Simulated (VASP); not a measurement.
# NiO (Fm-3m) in VASP: further runs

The runs below take NiO through single point, with PBE.

Program: VASP 6.6.1. These are calculated values, not measurements. Logs are shortened: lines on timing, memory, paths and dates and some standing lists are left out, and cuts for length are marked.

## Step 1: The cell of the first run

The structure is cubic, space group Fm-3m (No. 225). The conventional cell has a = 4.190 Å, b = 4.190 Å, c = 4.190 Å, α = 90.00°, β = 90.00°, γ = 90.00°. Within 2.8 Å of Ni (site symmetry m-3m) lie 6 O at 2.10 Å. Within 2.8 Å of O (site symmetry m-3m) lie 6 Ni at 2.10 Å.

## Step 2: Single point, PBE, collinear spin, ferromagnetic start

The input, INCAR:

```
SYSTEM = NiO
PREC = Accurate
ENCUT = 520
EDIFF = 1E-6
ISMEAR = -1
SIGMA = 0.05
LREAL = .False.
LASPH = .True.
NELM = 150
ALGO = Normal
ISIF = 2
LWAVE = .False.
LCHARG = .False.
ISPIN = 2
MAGMOM = 2 0
LORBIT = 11
LMAXMIX = 4
GGA = PE
NBANDS = 19
```

The input, KPOINTS:

```
Automatic mesh
0
Gamma
  19 19 19
  0 0 0
```

The input, POSCAR:

```
NiO
1.0
    0.0000000000      2.0950300000      2.0950300000
    2.0950300000      0.0000000000      2.0950300000
    2.0950300000      2.0950300000      0.0000000000
Ni O
1 1
Direct
    0.0000000000      0.0000000000      0.0000000000
    0.5000000000      0.5000000000      0.5000000000
```

Potentials or basis: VASP PAW PBE potentials, release 64 (Ni, O).

On the command line:

```
$ cat potpaw_PBE.64/Ni/POTCAR potpaw_PBE.64/O/POTCAR > POTCAR
$ mpirun -np 1 vasp_std > vasp.out
```

OUTCAR:

```text
SYSTEM = NiO
   PREC = Accurate
   ENCUT = 520
   EDIFF = 1E-6
   ISMEAR = -1
   LREAL = .False.
   LASPH = .True.
   NELM = 150
   ISIF = 2
   ISPIN = 2
   LORBIT = 11
   GGA = PE

 ion  position               nearest neighbor table
   1  0.000  0.000  0.000-   2 2.10   2 2.10   2 2.10   2 2.10   2 2.10   2 2.10
   2  0.500  0.500  0.500-   1 2.10   1 2.10   1 2.10   1 2.10   1 2.10   1 2.10

  LATTYP: Found a face centered cubic cell.
 ALAT       =     4.1900600000

  Lattice vectors:

 A1 = (   0.0000000000,   2.0950300000,   2.0950300000)
 A2 = (   2.0950300000,   0.0000000000,   2.0950300000)
 A3 = (   2.0950300000,   2.0950300000,   0.0000000000)

Analysis of symmetry for initial positions (statically):
=====================================================================
 Subroutine PRICEL returns:
 Original cell was already a primitive cell.

 Routine SETGRP: Setting up the symmetry group for a
 face centered cubic supercell.

 Subroutine GETGRP returns: Found 48 space group operations
 (whereof 48 operations were pure point group operations)
 out of a pool of 48 trial point group operations.

The static configuration has the point symmetry O_h .

Analysis of symmetry for dynamics (positions and initial velocities):
=====================================================================
 Subroutine PRICEL returns:
 Original cell was already a primitive cell.

 Routine SETGRP: Setting up the symmetry group for a
 face centered cubic supercell.

 Subroutine GETGRP returns: Found 48 space group operations
 (whereof 48 operations were pure point group operations)
 out of a pool of 48 trial point group operations.

The dynamic configuration has the point symmetry O_h .

Analysis of structural, dynamic, and magnetic symmetry:
=====================================================================
 Subroutine PRICEL returns:
 Original cell was already a primitive cell.

 Routine SETGRP: Setting up the symmetry group for a
 face centered cubic supercell.

 Subroutine GETGRP returns: Found 48 space group operations
 (whereof 48 operations were pure point group operations)
 out of a pool of 48 trial point group operations.

The overall configuration has the point symmetry O_h .

 Subroutine INISYM returns: Found 48 space group operations
 (whereof 48 operations are pure point group operations),
 and found     1 'primitive' translations

----------------------------------------------------------------------------------------

                                     Primitive cell

  volume of cell :      18.3908

  direct lattice vectors                    reciprocal lattice vectors
     0.000000000  2.095030000  2.095030000    -0.238660067  0.238660067  0.238660067
     2.095030000  0.000000000  2.095030000     0.238660067 -0.238660067  0.238660067
     2.095030000  2.095030000  0.000000000     0.238660067  0.238660067 -0.238660067

  length of vectors
     2.962819840  2.962819840  2.962819840     0.413371362  0.413371362  0.413371362

  position of ions in fractional coordinates (direct lattice)
     0.000000000  0.000000000  0.000000000
     0.500000000  0.500000000  0.500000000

  ion indices of the primitive-cell ions
   primitive index   ion index
                 1           1
                 2           2

----------------------------------------------------------------------------------------

 KPOINTS: Automatic mesh

Automatic generation of k-mesh.
 Grid dimensions read from file:
 generate k-points for:   19   19   19

 Generating k-lattice:

  Cartesian coordinates                     Fractional coordinates (reciprocal lattice)
    -0.012561056  0.012561056  0.012561056     0.052631579  0.000000000  0.000000000
     0.012561056 -0.012561056  0.012561056     0.000000000  0.052631579  0.000000000
     0.012561056  0.012561056 -0.012561056     0.000000000  0.000000000  0.052631579

  Length of vectors
     0.021756387  0.021756387  0.021756387

  Shift w.r.t. Gamma in fractional coordinates (k-lattice)
     0.000000000  0.000000000  0.000000000

 Subroutine IBZKPT returns following result:
 ===========================================

 Found    220 irreducible k-points:

 Following reciprocal coordinates:
            Coordinates               Weight
  0.000000  0.000000  0.000000      1.000000
  0.052632  0.000000  0.000000      8.000000
  0.105263  0.000000  0.000000      8.000000
  0.157895  0.000000  0.000000      8.000000
  0.210526  0.000000  0.000000      8.000000
  0.263158  0.000000  0.000000      8.000000
[... 16 lines left out ...]
 -0.315789  0.052632  0.000000     24.000000
 -0.263158  0.052632  0.000000     24.000000
 [... further k-points ...]
   k-points           NKPTS =    220   k-points in BZ     NKDIM =    220   number of bands    NBANDS=     19
   number of dos      NEDOS =    301   number of ions     NIONS =      2
   total plane-waves  NPLWV =  13824
   dimension x,y,z NGX =    24 NGY =   24 NGZ =   24
   dimension x,y,z NGXF=    48 NGYF=   48 NGZF=   48
   ions per type =               1   1
   NGX,Y,Z   is equivalent  to a cutoff of  13.47, 13.47, 13.47 a.u.
   NGXF,Y,Z  is equivalent  to a cutoff of  26.93, 26.93, 26.93 a.u.
 SYSTEM =  NiO
   PREC   = accura    normal or accurate (medium, high low for compatibility)
   ISTART =      0    job   : 0-new  1-cont  2-samecut
   ICHARG =      2    charge: 1-file 2-atom 10-const
   ISPIN  =      2    spin polarized calculation?
   LNONCOLLINEAR =      F non collinear calculations
   LSORBIT =      F    spin-orbit coupling
   LASPH  =      T    aspherical Exc in radial PAW
   ENCUT  =  520.0 eV  38.22 Ry    6.18 a.u.   5.51  5.51  5.51*2*pi/ulx,y,z
   NELM   =    150;   NELMIN=  2; NELMDL= -5     # of ELM steps
   EDIFF  = 0.1E-05   stopping-criterion for ELM
   LREAL  =      F    real-space projection
   EDIFFG = 0.1E-04   stopping-criterion for IOM
   NSW    =      0    number of steps for IOM
   IBRION =     -1    ionic relax: 0-MD 1-quasi-New 2-CG
   NFREE  =      0    steps in history (QN), initial steepest desc. (CG)
   ISIF   =      2    stress and relaxation
   ISYM   =      2    0-nonsym 1-usesym 2-fastsym
   POTIM  = 0.5000    time-step for ionic-motion
   TEBEG  =    0.0;   TEEND  =   0.0 temperature during run
   PSTRESS=    0.0 pullay stress
   NELECT =      16.0000    total number of electrons
   NUPDOWN=      -1.0000    fix difference up-down
   EMIN   =  10.00;   EMAX   =-10.00  energy-range for DOS
   EFERMI =   0.00;   METHOD = LEGACY
   ISMEAR =    -1;   SIGMA  =   0.05  broadening in eV -4-tet -1-fermi 0-gaus
   EFERMI_NEDOS =   21; number of points for ismear=-14 and -15
   IALGO  =     38    algorithm
   IMIX   =      4    mixing-type and parameters
     AMIX     =   0.40;   BMIX     =  1.00
     AMIX_MAG =   1.60;   BMIX_MAG =  1.00
  volume/ion in A,a.u.               =       9.20        62.05
  Fermi-wavevector in a.u.,A,eV,Ry     =   1.562840  2.953340 33.231816  2.442470
  Thomas-Fermi vector in A             =   2.665699
   LORBIT       =     11    0 simple, 1 ext, 2 COOP (PROOUT), +10 PAW based schemes
   GGA     = PE    functional components
   LHFCALC =     F    Hartree Fock is set to
   AEXX    =    0.0000 exact exchange contribution
   IVDW    =     0    specifies the selected vdW correction
   LEPSILON=     F    determine dielectric tensor
   LRPA    =     F    only Hartree local field effects (RPA)
 spin polarized calculation
  energy-cutoff  :      520.00
  volume of cell :       18.39
 maximum number of plane-waves:       531
 NGX is ok and might be reduce to    24

 number of electron      16.0000008 magnetization       1.7153501

 Free energy of the ion-electron system (eV)
  ---------------------------------------------------
  ext. energy  EPLUGINS =         0.00000000
  ---------------------------------------------------
  free energy    TOTEN  =       -11.48093119 eV

  energy without entropy =      -11.47114384  energy(sigma->0) =      -11.47603752

 E-fermi :   7.7658     XC(G=0): -12.6232

 val. band max:        7.7587682792   @ k =  -0.2105   0.2105   0.0526
 cond. band min:       7.7746003225   @ k =   0.3684   0.2632   0.0526
 fundamental gap:      0.0158320433
 Fermi energy:         7.7657709503

 spin component 1

 k-point     1 :       0.0000    0.0000    0.0000
  band No.  band energies     occupation
      1     -12.5243      1.00000
      2       4.6682      1.00000
      3       4.6682      1.00000
      4       4.7968      1.00000
      5       4.7968      1.00000
      6       4.7968      1.00000
[... 11 lines left out ...]
     18      33.5616      0.00000
     19      33.5617      0.00000
[... 485 lines left out ...]
 k-point    24 :      -0.2632    0.0526    0.0000
  band No.  band energies     occupation
      1     -11.7606      1.00000
      2       1.2088      1.00000
      3       2.4395      1.00000
      4       2.6662      1.00000
      5       5.4850      1.00000
      6       5.4971      1.00000
[... 11 lines left out ...]
     18      38.1608      0.00000
     19      39.1587      0.00000

 [... further k-points ...]

 spin component 2

 k-point     1 :       0.0000    0.0000    0.0000
  band No.  band energies     occupation
      1     -12.1008      1.00000
      2       5.2859      1.00000
      3       5.2859      1.00000
      4       5.2859      1.00000
      5       5.9405      1.00000
      6       5.9407      1.00000
[... 11 lines left out ...]
     18      34.1480      0.00000
     19      34.1482      0.00000
[... 485 lines left out ...]
 k-point    24 :      -0.2632    0.0526    0.0000
  band No.  band energies     occupation
      1     -11.3131      1.00000
      2       1.6372      1.00000
      3       3.5637      1.00000
      4       3.6348      1.00000
      5       6.4056      1.00000
      6       6.5741      1.00000
[... 11 lines left out ...]
     18      38.6264      0.00000
     19      39.7027      0.00000

 [... further k-points ...]

------------------------ aborting loop because EDIFF is reached ----------------------------------------

  FORCE on cell =-STRESS in cart. coord.  units (eV):
  Direction    XX          YY          ZZ          XY          YZ          ZX
  --------------------------------------------------------------------------------------
  -------------------------------------------------------------------------------------
  Total        0.3118183      0.3118183      0.3118183      0.0000000      0.0000000      0.0000000
  in kB       27.1651111     27.1651111     27.1651111      0.0000000      0.0000000      0.0000000
  external PRESSURE =      27.1651111 kB  Pullay stress =       0.0000000 kB

 VOLUME and BASIS-vectors are now :
 -----------------------------------------------------------------------------
  energy-cutoff  :      520.00
  volume of cell :       18.39
      direct lattice vectors                 reciprocal lattice vectors
     0.000000000  2.095030000  2.095030000    -0.238660067  0.238660067  0.238660067
     2.095030000  0.000000000  2.095030000     0.238660067 -0.238660067  0.238660067
     2.095030000  2.095030000  0.000000000     0.238660067  0.238660067 -0.238660067

 POSITION                                       TOTAL-FORCE (eV/Angst)
 -----------------------------------------------------------------------------------
      0.00000      0.00000      0.00000         0.000000      0.000000      0.000000
      2.09503      2.09503      2.09503        -0.000000     -0.000000     -0.000000
 -----------------------------------------------------------------------------------
    total drift:                                0.000000     -0.000000     -0.000000

  FREE ENERGIE OF THE ION-ELECTRON SYSTEM (eV)
  ---------------------------------------------------
  free  energy   TOTEN  =       -11.4809311919 eV

  energy  without entropy=      -11.4711438382  energy(sigma->0) =      -11.47603752

 total charge

# of ion       s       p       d       tot
------------------------------------------
    1        0.329   0.397   8.244   8.970
    2        1.557   3.416   0.000   4.973
--------------------------------------------------
tot          1.886   3.813   8.244  13.943

 magnetization (x)

# of ion       s       p       d       tot
------------------------------------------
    1        0.011   0.015   1.389   1.415
    2        0.027   0.231   0.000   0.258
--------------------------------------------------
tot          0.039   0.245   1.389   1.673
```

Run time: 96 s. Hardware: 1 thread of Intel Xeon Platinum 8488C (Sapphire Rapids), shared host; peak memory 0.24 GiB.

Results:

```
Free energy                                           : -11.4809 eV
Pressure                                              : 2.7 GPa
Net moment                                            : 1.72 μB per cell
Site moments                                          : Ni +1.42; O +0.26 μB
Valence electrons inside the program's atomic spheres : Ni 8.97; O 4.97
```

Caveat: a cell with one magnetic atom can't hold antiferromagnetic order, which such compounds often take; semilocal functionals often make such compounds metallic where correlation or magnetic order opens a gap, which also shifts bond lengths. With open d or f shells a metallic result of PBE can be an artefact of self-interaction; +U or a hybrid may open a gap.

(Continued in part 2 of 2.)
